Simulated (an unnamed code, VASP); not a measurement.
# BAs: VASP beside the unnamed code

POSCAR

```
BAs
1.0
   -0.0191366979      2.3960365839      2.3960365839
    2.3960365839     -0.0191366979      2.3960365839
    2.3960365839      2.3960365839     -0.0191366979
B As
1 1
Direct
   -0.0003082570     -0.0003082570     -0.0003082570
    0.2503082570      0.2503082570      0.2503082570
```

File INCAR.step1:

```
PREC     = Accurate       # precision mode
ENCUT    = 500            # plane-wave cutoff, eV
ISMEAR   = 0              # smearing method
SIGMA    = 0.02           # smearing width, eV
LREAL    = F              # projectors in reciprocal space
LASPH    = T              # aspherical terms in the spheres
NELM     = 120            # most SCF steps
GGA      = PE             # functional
ALGO     = Normal         # electronic algorithm
EDIFF    = 1E-5           # SCF threshold, eV
LWAVE    = T              # write WAVECAR
LCHARG   = F              # write CHGCAR
GGA_COMPAT= F            
IBRION   = 2              # ionic algorithm
EDIFFG   = -0.01          # ionic threshold
NELMIN   = 4            
NSW      = 100            # ionic steps
```

File INCAR.step2:

```
PREC     = Accurate       # precision mode
ENCUT    = 500            # plane-wave cutoff, eV
EDIFF    = 1E-7           # SCF threshold, eV
ISMEAR   = 0              # smearing method
SIGMA    = 0.02           # smearing width, eV
LREAL    = F              # projectors in reciprocal space
LASPH    = T              # aspherical terms in the spheres
NELM     = 120            # most SCF steps
ALGO     = Normal         # electronic algorithm
ISIF     = 2              # what is computed and relaxed
LWAVE    = F              # write WAVECAR
LCHARG   = F              # write CHGCAR
METAGGA  = R2SCAN         # meta-GGA
LMIXTAU  = T            
IBRION   = 2              # ionic algorithm
NSW      = 60             # ionic steps
EDIFFG   = -0.002         # ionic threshold
ISTART   = 1            
GGA_COMPAT= F            
NELMIN   = 4
```

File KPOINTS:

```
regular mesh
0
Gamma
  9 9 9
```

Input for the unnamed code:

```yaml
crystal:
  lattice:
    - [-0.0191366979, 2.3960365839, 2.3960365839]
    - [2.3960365839, -0.0191366979, 2.3960365839]
    - [2.3960365839, 2.3960365839, -0.0191366979]
  atoms:
    - { symbol: B, position: [-0.000308257, -0.000308257, -0.000308257] }
    - { symbol: As, position: [0.250308257, 0.250308257, 0.250308257] }
basis:
  ecutwfc: 500
kpoints:
  mp_grid: { grid: [9, 9, 9] }
hamiltonian:
  xc: r2scan
  pseudopotentials: { kind: paw, paw: { folder: soft_1 } }
scf:
  occupations: { method: gaussian, width: 0.02 }
output:
  forces: true
  stress: true
  eigenvalues: true
relax:
  adjacent_minimum: "off"
  f_tol: 0.002
  max_steps: 40
```

Change from the starting cell: strained cell.

Alike in both runs: task relaxation of the atoms; functional r2SCAN; k mesh 9 × 9 × 9; occupations gaussian, width 0.02 eV; no spin polarisation.

|  | VASP | unnamed code |
| --- | --- | --- |
| version | VASP 6.6.1 | unnamed code |
| potentials or method | VASP PAW PBE potentials, release 64 (B, As) | scalar-relativistic, plane waves, PAW |
| plane-wave cutoff (eV) | 500 | 500 |
| valence electrons in the cell | 8 | 18 |

|  | VASP | unnamed code | unnamed code less VASP |
| --- | --- | --- | --- |
| gap on the k mesh at the Fermi level, each at its own relaxed structure (eV) | 1.38 | 1.38 | +0.001 |

VASP's potentials were made for PBE, not for r2SCAN. VASP's potentials hold 8 valence electrons a cell and the unnamed code's 18, so a difference there can come from the potentials and not from the codes. The unnamed code's warnings: stress scf threshold loose.

Time and hardware:

|  | VASP | unnamed code |
| --- | --- | --- |
| wall time | not given | 7.5 s |
| run on | 1 core | 4 threads |
| processor | AMD EPYC 9755 | AMD EPYC 7R43 (Zen 3) |
| launch command | `mpirun -np 1 vasp_std > vasp.out` | `dft run input.yaml --threads 4 --pin off --max-ram 10240MiB --backend cpu --events-out ev --progress --plain --runs-dir out` |

Each run was timed once on a shared host, so it is rough. The unnamed code's time covers its whole relaxation, of 2 steps. The unnamed code was a development build.
